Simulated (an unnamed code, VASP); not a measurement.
# GeSe3: VASP beside the unnamed code

The input INCAR:

```
PREC     = Accurate       # precision mode
ENCUT    = 600            # plane-wave cutoff, eV
EDIFF    = 1E-6           # SCF threshold, eV
ISMEAR   = 0              # smearing method
SIGMA    = 0.1            # smearing width, eV
LREAL    = F              # projectors in reciprocal space
LASPH    = T              # aspherical terms in the spheres
NELM     = 100            # most SCF steps
ALGO     = Fast           # electronic algorithm
ISIF     = 3              # what is computed and relaxed
LWAVE    = F              # write WAVECAR
LCHARG   = F              # write CHGCAR
GGA      = PE             # functional
IBRION   = 2              # ionic algorithm
NSW      = 100            # ionic steps
EDIFFG   = -0.01          # ionic threshold
```

Contents of KPOINTS:

```
regular mesh
0
Gamma
  6 6 8
```

The input POSCAR:

```
GeSe3
1.0
    6.0523683759      0.0000000000      0.0000000000
   -3.0261841879      5.2415047666      0.0000000000
    0.0000000000      0.0000000000      5.3021781629
Ge Se
2 6
Direct
    0.3333333333      0.6666666667      0.2500000000
    0.6666666667      0.3333333333      0.7500000000
    0.8227190518      0.6454381035      0.2500000000
    0.1772809482      0.8227190518      0.7500000000
    0.3545618965      0.1772809482      0.2500000000
    0.1772809482      0.3545618965      0.7500000000
    0.8227190518      0.1772809482      0.2500000000
    0.6454381035      0.8227190518      0.7500000000
```

Input for the unnamed code:

```yaml
crystal:
  lattice:
    - [6.0523683759, 0.0, 0.0]
    - [-3.0261841879, 5.2415047666, 0.0]
    - [0.0, 0.0, 5.3021781629]
  atoms:
    - { symbol: Ge, position: [0.3333333333, 0.6666666667, 0.25] }
    - { symbol: Ge, position: [0.6666666667, 0.3333333333, 0.75] }
    - { symbol: Se, position: [0.8227190518, 0.6454381035, 0.25] }
    - { symbol: Se, position: [0.1772809482, 0.8227190518, 0.75] }
    - { symbol: Se, position: [0.3545618965, 0.1772809482, 0.25] }
    - { symbol: Se, position: [0.1772809482, 0.3545618965, 0.75] }
    - { symbol: Se, position: [0.8227190518, 0.1772809482, 0.25] }
    - { symbol: Se, position: [0.6454381035, 0.8227190518, 0.75] }
basis:
  ecutwfc: 420
kpoints:
  mp_grid: { grid: [6, 6, 8] }
hamiltonian:
  xc: pbe
scf:
  occupations: { method: gaussian, width: 0.1 }
output:
  forces: true
  stress: true
  eigenvalues: true
relax:
  adjacent_minimum: "off"
  f_tol: 0.01
  max_steps: 80
  cell: { stress_tol: 0.05 }
```

Alike in both runs: task relaxation of cell and atoms; functional PBE; k mesh 6 × 6 × 8; occupations gaussian, width 0.1 eV; no spin polarisation.

|  | VASP | unnamed code |
| --- | --- | --- |
| version | VASP 6.6.1 | unnamed code |
| potentials or method | VASP PAW PBE potentials, release 64 (Ge_d, Se) | scalar-relativistic, plane waves, PAW |
| plane-wave cutoff (eV) | 600 | 420 |
| valence electrons in the cell | 64 | 124 |

|  | VASP | unnamed code | unnamed code less VASP |
| --- | --- | --- | --- |
| gap on the k mesh at the Fermi level, each at its own relaxed structure (eV) | none | none | - |
| relaxed volume (Å³/atom) | 21.41 | 21.38 | -0.024 |
| relaxed length of the cell vector where the two differ most in proportion (Å) | 5.418 | 5.415 | -0.0031 |

A gap of «none» marks a metal or a gap that the smearing closes. VASP's potentials hold 64 valence electrons a cell and the unnamed code's 124, so a difference there can come from the potentials and not from the codes.

Run times:

- unnamed code: 165 s of wall time on 1 thread of an Arm Neoverse V1, started by `dft run input.yaml --threads 1 --pin off --max-ram 2560MiB --backend cpu --events-out ev --progress --plain --runs-dir out`.

Each run was timed once on a shared host, so it is rough. The unnamed code's time covers its whole relaxation, of 6 steps. The unnamed code was a development build. These times show the scale of the cost.
